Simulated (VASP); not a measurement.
# PaH2 (I4/mmm) in VASP: further runs

PaH2 is run at these levels: PBE; tasks: single point.

All numbers are computed with VASP 6.6.1; they aren't measurements. Logs are shortened: lines on timing, memory, paths and dates and some standing lists are left out, and cuts for length are marked.

## Step 1: The cell of the first run

The structure is tetragonal, space group I4/mmm (No. 139). Conventional cell: a = 4.006 Å, b = 4.006 Å, c = 4.915 Å, α = 90.00°, β = 90.00°, γ = 90.00°. Within 3.1 Å of Pa (site symmetry 4/mmm) lie 8 H at 2.35 Å. Within 3.1 Å of H (site symmetry -4m2) lie 4 Pa at 2.35 Å and 6 H at 2.46 to 2.83 Å.

## Step 2: Single point, PBE, collinear spin

The input, INCAR:

```
SYSTEM = PaH2
ALGO = Normal
EDIFF = 1E-6
ENCUT = 520
GGA = PE
ISIF = 2
ISMEAR = 0
ISPIN = 2
LASPH = .TRUE.
LCHARG = .FALSE.
LMAXMIX = 6
LORBIT = 11
LREAL = .FALSE.
LWAVE = .FALSE.
MAGMOM = 2 0 0
NBANDS = 18
NELM = 150
PREC = Accurate
SIGMA = 0.05
```

The input, KPOINTS:

```
k-points
0
G
  6 6 6
  0 0 0
```

The input, POSCAR:

```
PaH2
1.0
   -2.0031614182      2.0031614182      2.4575370570
    2.0031614182     -2.0031614182      2.4575370570
    2.0031614182      2.0031614182     -2.4575370570
Pa H
1 2
Direct
    0.0000000000      0.0000000000      0.0000000000
    0.7500000000      0.2500000000      0.5000000000
    0.2500000000      0.7500000000      0.5000000000
```

Potentials or basis: VASP PAW PBE potentials, release 64 (Pa, H).

Run with:

```
$ cat potpaw_PBE.64/Pa/POTCAR potpaw_PBE.64/H/POTCAR > POTCAR
$ mpirun -np 1 vasp_std > vasp.out
```

OUTCAR:

```text
SYSTEM = PaH2
   EDIFF = 1E-6
   ENCUT = 520
   GGA = PE
   ISIF = 2
   ISMEAR = 0
   ISPIN = 2
   LASPH = .TRUE.
   LORBIT = 11
   LREAL = .FALSE.
   NELM = 150
   PREC = Accurate

 ion  position               nearest neighbor table
   1  0.000  0.000  0.000-
   2  0.750  0.250  0.500-
   3  0.250  0.750  0.500-

  LATTYP: Found a body centered tetragonal cell.
 ALAT       =     4.0063228364
 C/A-ratio  =     1.2268292683

  Lattice vectors:

 A1 = (  -2.0031614182,   2.0031614182,   2.4575370570)
 A2 = (   2.0031614182,  -2.0031614182,   2.4575370570)
 A3 = (   2.0031614182,   2.0031614182,  -2.4575370570)

Analysis of symmetry for initial positions (statically):
=====================================================================
 Subroutine PRICEL returns:
 Original cell was already a primitive cell.

 Routine SETGRP: Setting up the symmetry group for a
 body centered tetragonal supercell.

 Subroutine GETGRP returns: Found 16 space group operations
 (whereof 16 operations were pure point group operations)
 out of a pool of 16 trial point group operations.

The static configuration has the point symmetry D_4h.

Analysis of symmetry for dynamics (positions and initial velocities):
=====================================================================
 Subroutine PRICEL returns:
 Original cell was already a primitive cell.

 Routine SETGRP: Setting up the symmetry group for a
 body centered tetragonal supercell.

 Subroutine GETGRP returns: Found 16 space group operations
 (whereof 16 operations were pure point group operations)
 out of a pool of 16 trial point group operations.

The dynamic configuration has the point symmetry D_4h.

Analysis of structural, dynamic, and magnetic symmetry:
=====================================================================
 Subroutine PRICEL returns:
 Original cell was already a primitive cell.

 Routine SETGRP: Setting up the symmetry group for a
 body centered tetragonal supercell.

 Subroutine GETGRP returns: Found 16 space group operations
 (whereof 16 operations were pure point group operations)
 out of a pool of 16 trial point group operations.

The overall configuration has the point symmetry D_4h.

 Subroutine INISYM returns: Found 16 space group operations
 (whereof 16 operations are pure point group operations),
 and found     1 'primitive' translations

----------------------------------------------------------------------------------------

                                     Primitive cell

  volume of cell :      39.4450

  direct lattice vectors                    reciprocal lattice vectors
    -2.003161418  2.003161418  2.457537057     0.000000000  0.249605446  0.203455732
     2.003161418 -2.003161418  2.457537057     0.249605446  0.000000000  0.203455732
     2.003161418  2.003161418 -2.457537057     0.249605446  0.249605446  0.000000000

  length of vectors
     3.750306617  3.750306617  3.750306617     0.322020362  0.322020362  0.352995408

  position of ions in fractional coordinates (direct lattice)
     0.000000000  0.000000000  0.000000000
     0.750000000  0.250000000  0.500000000
     0.250000000  0.750000000  0.500000000

  ion indices of the primitive-cell ions
   primitive index   ion index
                 1           1
                 2           2
                 3           3

----------------------------------------------------------------------------------------

 KPOINTS: k-points

Automatic generation of k-mesh.
 Grid dimensions read from file:
 generate k-points for:    6    6    6

 Generating k-lattice:

  Cartesian coordinates                     Fractional coordinates (reciprocal lattice)
     0.000000000  0.041600908  0.033909289     0.166666667  0.000000000  0.000000000
     0.041600908  0.000000000  0.033909289     0.000000000  0.166666667  0.000000000
     0.041600908  0.041600908  0.000000000     0.000000000  0.000000000  0.166666667

  Length of vectors
     0.053670060  0.053670060  0.058832568

  Shift w.r.t. Gamma in fractional coordinates (k-lattice)
     0.000000000  0.000000000  0.000000000

 Subroutine IBZKPT returns following result:
 ===========================================

 Found     30 irreducible k-points:

 Following reciprocal coordinates:
            Coordinates               Weight
  0.000000  0.000000  0.000000      1.000000
  0.166667  0.000000  0.000000      8.000000
  0.333333 -0.000000  0.000000      8.000000
  0.500000  0.000000  0.000000      4.000000
  0.166667  0.166667  0.000000      8.000000
  0.333333  0.166667  0.000000     16.000000
[... 16 lines left out ...]
 -0.333333 -0.333333  0.166667      8.000000
 -0.166667 -0.333333  0.166667      8.000000
 [... further k-points ...]
   k-points           NKPTS =     30   k-points in BZ     NKDIM =     30   number of bands    NBANDS=     18
   number of dos      NEDOS =    301   number of ions     NIONS =      3
   total plane-waves  NPLWV =  21952
   dimension x,y,z NGX =    28 NGY =   28 NGZ =   28
   dimension x,y,z NGXF=    56 NGYF=   56 NGZF=   56
   ions per type =               1   2
   NGX,Y,Z   is equivalent  to a cutoff of  12.41, 12.41, 12.41 a.u.
   NGXF,Y,Z  is equivalent  to a cutoff of  24.82, 24.82, 24.82 a.u.
 SYSTEM =  PaH2
   PREC   = accura    normal or accurate (medium, high low for compatibility)
   ISTART =      0    job   : 0-new  1-cont  2-samecut
   ICHARG =      2    charge: 1-file 2-atom 10-const
   ISPIN  =      2    spin polarized calculation?
   LNONCOLLINEAR =      F non collinear calculations
   LSORBIT =      F    spin-orbit coupling
   LASPH  =      T    aspherical Exc in radial PAW
   ENCUT  =  520.0 eV  38.22 Ry    6.18 a.u.   6.97  6.97  6.97*2*pi/ulx,y,z
   NELM   =    150;   NELMIN=  2; NELMDL= -5     # of ELM steps
   EDIFF  = 0.1E-05   stopping-criterion for ELM
   LREAL  =      F    real-space projection
   EDIFFG = 0.1E-04   stopping-criterion for IOM
   NSW    =      0    number of steps for IOM
   IBRION =     -1    ionic relax: 0-MD 1-quasi-New 2-CG
   NFREE  =      0    steps in history (QN), initial steepest desc. (CG)
   ISIF   =      2    stress and relaxation
   ISYM   =      2    0-nonsym 1-usesym 2-fastsym
   POTIM  = 0.5000    time-step for ionic-motion
   TEBEG  =    0.0;   TEEND  =   0.0 temperature during run
   PSTRESS=    0.0 pullay stress
   NELECT =      15.0000    total number of electrons
   NUPDOWN=      -1.0000    fix difference up-down
   EMIN   =  10.00;   EMAX   =-10.00  energy-range for DOS
   EFERMI =   0.00;   METHOD = LEGACY
   ISMEAR =     0;   SIGMA  =   0.05  broadening in eV -4-tet -1-fermi 0-gaus
   EFERMI_NEDOS =   21; number of points for ismear=-14 and -15
   IALGO  =     38    algorithm
   IMIX   =      4    mixing-type and parameters
     AMIX     =   0.40;   BMIX     =  1.00
     AMIX_MAG =   1.60;   BMIX_MAG =  1.00
  volume/ion in A,a.u.               =      13.15        88.73
  Fermi-wavevector in a.u.,A,eV,Ry     =   1.186063  2.241335 19.139949  1.406747
  Thomas-Fermi vector in A             =   2.322244
   LORBIT       =     11    0 simple, 1 ext, 2 COOP (PROOUT), +10 PAW based schemes
   GGA     = PE    functional components
   LHFCALC =     F    Hartree Fock is set to
   AEXX    =    0.0000 exact exchange contribution
   IVDW    =     0    specifies the selected vdW correction
   LEPSILON=     F    determine dielectric tensor
   LRPA    =     F    only Hartree local field effects (RPA)
 spin polarized calculation
 Gauss-broadening in eV      SIGMA  =   0.05
  energy-cutoff  :      520.00
  volume of cell :       39.44
 maximum number of plane-waves:      1086
   NGX = 13   NGY = 13   NGZ = 13

 number of electron      15.0000003 magnetization       1.1841175

 Free energy of the ion-electron system (eV)
  ---------------------------------------------------
  ext. energy  EPLUGINS =         0.00000000
  ---------------------------------------------------
  free energy    TOTEN  =       -16.79845426 eV

  energy without entropy =      -16.79043232  energy(sigma->0) =      -16.79444329

 E-fermi :   8.3421     XC(G=0): -10.6372

 val. band max:        8.3380592823   @ k =   0.1667   0.1667   0.0000
 cond. band min:       8.3430439295   @ k =   0.3333   0.1667   0.0000
 fundamental gap:      0.0049846471
 Fermi energy:         8.3420696220

 spin component 1

 k-point     1 :       0.0000    0.0000    0.0000
  band No.  band energies     occupation
      1     -34.3017      1.00000
      2     -10.1608      1.00000
      3     -10.1608      1.00000
      4     -10.0858      1.00000
      5       0.0497      1.00000
      6       4.5388      1.00000
[... 10 lines left out ...]
     17      11.9078      0.00000
     18      11.9474      0.00000

 k-point     2 :       0.1667    0.0000    0.0000
  band No.  band energies     occupation
      1     -34.2820      1.00000
      2     -10.5089      1.00000
      3     -10.2298      1.00000
      4     -10.1276      1.00000
      5       0.7904      1.00000
      6       4.0058      1.00000
[... 10 lines left out ...]
     17      11.8183      0.00000
     18      12.9846      0.00000

 k-point     3 :       0.3333   -0.0000    0.0000
  band No.  band energies     occupation
      1     -34.2424      1.00000
      2     -11.1574      1.00000
      3     -10.3638      1.00000
      4     -10.1596      1.00000
      5       1.6257      1.00000
      6       4.1721      1.00000
[... 412 lines left out ...]
 k-point    23 :      -0.3333   -0.3333    0.1667
  band No.  band energies     occupation
      1     -34.2059      1.00000
      2     -11.1528      1.00000
      3     -10.7836      1.00000
      4     -10.4194      1.00000
      5       2.7095      1.00000
      6       3.4930      1.00000
[... 10 lines left out ...]
     17      14.4496      0.00000
     18      15.7852      0.00000

 k-point    24 :      -0.1667   -0.3333    0.1667
  band No.  band energies     occupation
      1     -34.2336      1.00000
      2     -11.0110      1.00000
      3     -10.4599      1.00000
      4     -10.3521      1.00000
      5       2.2607      1.00000
      6       3.1675      1.00000
[... 10 lines left out ...]
     17      12.8011      0.00000
     18      15.4862      0.00000

 [... further k-points ...]

 spin component 2

 k-point     1 :       0.0000    0.0000    0.0000
  band No.  band energies     occupation
      1     -33.7640      1.00000
      2      -9.7224      1.00000
      3      -9.7224      1.00000
      4      -9.6479      1.00000
      5       0.2919      1.00000
      6       4.6369      1.00000
[... 10 lines left out ...]
     17      12.1131      0.00000
     18      12.1811      0.00000

 k-point     2 :       0.1667    0.0000    0.0000
  band No.  band energies     occupation
      1     -33.7442      1.00000
      2     -10.0734      1.00000
      3      -9.7894      1.00000
      4      -9.6896      1.00000
      5       1.0287      1.00000
      6       4.1318      1.00000
[... 10 lines left out ...]
     17      12.0677      0.00000
     18      13.2234      0.00000

 k-point     3 :       0.3333   -0.0000    0.0000
  band No.  band energies     occupation
      1     -33.7043      1.00000
      2     -10.7245      1.00000
      3      -9.9197      1.00000
      4      -9.7224      1.00000
      5       1.8407      1.00000
      6       4.3087      1.00000
[... 412 lines left out ...]
 k-point    23 :      -0.3333   -0.3333    0.1667
  band No.  band energies     occupation
      1     -33.6677      1.00000
      2     -10.7111      1.00000
      3     -10.3412      1.00000
      4      -9.9751      1.00000
      5       2.8152      1.00000
      6       3.6972      1.00000
[... 10 lines left out ...]
     17      14.9169      0.00000
     18      16.2685      0.00000

 k-point    24 :      -0.1667   -0.3333    0.1667
  band No.  band energies     occupation
      1     -33.6956      1.00000
      2     -10.5720      1.00000
      3     -10.0139      1.00000
      4      -9.9111      1.00000
      5       2.4522      1.00000
      6       3.2945      1.00000
[... 10 lines left out ...]
     17      13.3510      0.00000
     18      15.6477      0.00000

 [... further k-points ...]
[... 5 lines left out ...]
  --------------------------------------------------------------------------------------
  -------------------------------------------------------------------------------------
  Total       -1.8352155     -1.8352155     -1.9434540      0.0000000      0.0000000      0.0000000
  in kB      -74.5427965    -74.5427965    -78.9392296      0.0000000      0.0000000      0.0000000
  external PRESSURE =     -76.0082742 kB  Pullay stress =       0.0000000 kB

 VOLUME and BASIS-vectors are now :
 -----------------------------------------------------------------------------
  energy-cutoff  :      520.00
  volume of cell :       39.44
      direct lattice vectors                 reciprocal lattice vectors
    -2.003161418  2.003161418  2.457537057     0.000000000  0.249605446  0.203455732
     2.003161418 -2.003161418  2.457537057     0.249605446  0.000000000  0.203455732
     2.003161418  2.003161418 -2.457537057     0.249605446  0.249605446  0.000000000

 POSITION                                       TOTAL-FORCE (eV/Angst)
 -----------------------------------------------------------------------------------
      0.00000      0.00000      0.00000        -0.000000     -0.000000      0.000000
     -0.00000      2.00316      1.22877        -0.000000      0.000000     -0.000000
      2.00316     -0.00000      1.22877         0.000000      0.000000      0.000000
 -----------------------------------------------------------------------------------
    total drift:                               -0.000000     -0.000000      0.000000

  FREE ENERGIE OF THE ION-ELECTRON SYSTEM (eV)
  ---------------------------------------------------
  free  energy   TOTEN  =       -16.7984542645 eV

  energy  without entropy=      -16.7904323171  energy(sigma->0) =      -16.79444329

 total charge

# of ion       s       p       d       f       tot
--------------------------------------------------
    1        2.139   5.887   1.101   1.329  10.456
    2        0.547   0.011   0.000   0.000   0.558
    3        0.547   0.011   0.000   0.000   0.558
--------------------------------------------------
tot          3.233   5.909   1.101   1.329  11.572

 magnetization (x)

# of ion       s       p       d       f       tot
--------------------------------------------------
    1        0.021   0.020   0.148   0.805   0.994
    2       -0.009   0.003   0.000   0.000  -0.006
    3       -0.009   0.003   0.000   0.000  -0.006
--------------------------------------------------
tot          0.002   0.026   0.148   0.805   0.982
```

Wall time 36 s (1 thread of Intel Xeon Platinum 8559C (Emerald Rapids), shared host); peak memory 0.2 GiB.

What came out:

| Item | Value |
| --- | --- |
| Free energy | -16.7985 eV |
| Pressure | -7.6 GPa |
| Net moment | 1.18 μB per cell |
| Site moments | Pa +0.99; H -0.01 μB |
| Valence electrons inside the program's atomic spheres | Pa 10.46; H 0.56 |

Levels at points of the mesh, in eV from the Fermi level:
Spin up:
```
           k point  band 6  band 7  band 8  band 9  band 10  band 11
(0.00, 0.00, 0.00)   -3.80   -0.13   -0.13    0.05     0.05     0.51
(0.50, 0.00, 0.00)   -3.41   -0.54   -0.09    0.03     0.22     0.83
(0.50, 0.50, 0.00)   -3.43   -3.00    0.04    0.16     0.33     0.71
(0.50, 0.50, 0.50)   -2.84   -2.80   -0.09    0.14     0.14     0.95
```
Spin down:
| k point | band 4 | band 5 | band 6 | band 7 | band 8 | band 9 | band 10 | band 11 |
| --- | --- | --- | --- | --- | --- | --- | --- | --- |
| (0.00, 0.00, 0.00) | -17.99 | -8.05 | -3.71 | 0.44 | 0.44 | 0.45 | 0.45 | 0.91 |
| (0.50, 0.00, 0.00) | -18.08 | -6.56 | -3.28 | -0.02 | 0.30 | 0.75 | 0.80 | 1.26 |
| (0.50, 0.50, 0.00) | -18.28 | -5.55 | -3.30 | -2.62 | 0.61 | 0.96 | 0.99 | 1.05 |
| (0.50, 0.50, 0.50) | -18.65 | -6.58 | -2.71 | -2.57 | 0.72 | 0.72 | 0.84 | 1.29 |

Caveat: the cell stands under tension; spin-orbit coupling is left out, which moves the levels of the heavy elements.

[end of part 1 of 3]
